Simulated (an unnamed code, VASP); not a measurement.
## Mo: VASP beside the unnamed code

File INCAR:

```
  ALGO = Fast
  EDIFF = 1E-7
  ENCUT = 520
  GGA = PS
  ISIF = 2
  ISMEAR = 0
  LASPH = True
  LCHARG = False
  LREAL = False
  LWAVE = False
  NBANDS = 21
  NELM = 80
  PREC = Accurate
  SIGMA = 0.15
```

Contents of KPOINTS:

```
k-points
0
Gamma
  24 24 24
```

Contents of POSCAR:

```
Mo
1.0
    2.7423354246      0.0000000000      0.0000000000
    1.3711677123     -2.3749321434     -2.4920710754
    1.3711677123      2.3749321434     -2.4920710754
Mo
2
Direct
    0.7864652694      0.2500000000      0.2500000000
    0.2135347306      0.7500000000      0.7500000000
```

Input for the unnamed code:

```yaml
crystal:
  lattice:
    - [2.7423354246, 0.0, 0.0]
    - [1.3711677123, -2.3749321434, -2.4920710754]
    - [1.3711677123, 2.3749321434, -2.4920710754]
  atoms:
    - { symbol: Mo, position: [0.7864652694, 0.25, 0.25] }
    - { symbol: Mo, position: [0.2135347306, 0.75, 0.75] }
basis:
  ecutwfc: 420
kpoints:
  mp_grid: { grid: [24, 24, 24] }
hamiltonian:
  xc: pbesol
scf:
  occupations: { method: gaussian, width: 0.15 }
output:
  forces: true
  stress: true
  eigenvalues: true
```

Change from the starting cell: mode 4 (31.8 1/cm) frozen in, largest displacement +0.100 Å.

Alike in both runs: task single point; functional PBEsol; k mesh 24 × 24 × 24; occupations gaussian, width 0.15 eV; no spin polarisation.

|  | VASP | unnamed code |
| --- | --- | --- |
| version | VASP 6.6.1 | unnamed code |
| potentials or method | VASP PAW PBE potentials, release 64 (Mo_sv) | scalar-relativistic, plane waves, PAW |
| plane-wave cutoff (eV) | 520 | 420 |
| valence electrons in the cell | 28 | 28 |

The unnamed code gave:

| Property | Result |
| --- | --- |
| gap on the k mesh at the Fermi level (eV) | none |
| pressure (GPa) | 0.4 |
| traceless stress, the component that is largest in VASP (GPa) | 2.89 |
| rms of the force components (eV/Å) | 0.044 |

Q: Which values does VASP return?

A: gap on the k mesh at the Fermi level (eV): none; pressure (GPa): 1.0; traceless stress, the component that is largest in VASP (GPa): 2.81; rms of the force components (eV/Å): 0.045.

VASP's potentials were made for PBE, not for PBEsol. Atom by atom the forces differ by 0.001 eV/Å (rms over components). A gap of «none» marks a metal or a gap that the smearing closes.

How long it took:

- unnamed code: 15 s of wall time on 2 threads of an Intel Xeon 6975P-C (Granite Rapids), started by `dft run input.yaml --threads 2 --pin off --max-ram 5120MiB --backend cpu --events-out ev --progress --plain --runs-dir out`.

Each time is that of a single run on a shared host, so it is rough. A time includes anything else that the run computed. The unnamed code was a development build.
